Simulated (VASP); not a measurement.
A run of VASP 6.6.1 is set up as follows.

The input INCAR:

```
  PREC = Accurate
  ENCUT = 500
  EDIFF = 1E-7
  ISMEAR = 0
  SIGMA = 0.15
  LREAL = F
  LASPH = T
  NELM = 120
  ALGO = Normal
  ISIF = 3
  LWAVE = F
  LCHARG = F
  GGA = PE
  IBRION = 2
  NSW = 36
  EDIFFG = -0.08
  GGA_COMPAT = F
  NELMIN = 4
```

File KPOINTS:

```
Automatic mesh
0
Gamma
  4 4 3
```

The input POSCAR:

```
InGaSe
1.0
    4.5301008900      0.0000000000      0.0000000000
   -2.2650504500      3.9231824600      0.0000000000
    0.0000000000      0.0000000000      4.4906372500
In Ga Se
1 1 1
Direct
    0.6666666700      0.3333333300      0.0000000000
    0.3333333300      0.6666666700      0.5000000000
    0.0000000000      0.0000000000      0.5000000000
```

Potentials or basis: VASP PAW PBE potentials, release 64 (In_d, Ga_d, Se).

Launch:

```sh
$ cat potpaw_PBE.64/In_d/POTCAR potpaw_PBE.64/Ga_d/POTCAR potpaw_PBE.64/Se/POTCAR > POTCAR
$ mpirun -np 1 vasp_std > vasp.out
```

Question: Predict the relaxed volume.

Answer: 26.65 Å³/atom.

Question: What does it give for the relaxed cell?

Answer: a = 4.669 Å, b = 4.669 Å, c = 4.235 Å, α = 90.00°, β = 90.00°, γ = 120.00°.

The path:
| step | energy change (eV) | largest force (eV/Å) | pressure (GPa) | volume (Å³) |
| --- | --- | --- | --- | --- |
| 1 | 0.0000 | 0.0000 | 0.97 | 79.81 |
| 2 | -0.0118 | 0.0000 | -0.01 | 81.68 |
| 3 | -0.0126 | 0.0000 | -0.34 | 82.36 |
| 4 | -0.0165 | 0.0000 | -0.33 | 82.01 |
| 5 | -0.0278 | 0.0000 | -0.38 | 80.93 |
| 6 | -0.0267 | 0.0000 | -0.37 | 78.63 |
| 7 | -0.0329 | 0.0000 | -0.41 | 79.94 |

Caveat: the k points lie up to 0.49 Å⁻¹ apart in the final cell.

The PBE cell relaxation behind this (3 atoms in its input) took 1.7 min on one MPI rank of Intel Xeon (Emerald Rapids). The host was shared with other jobs.
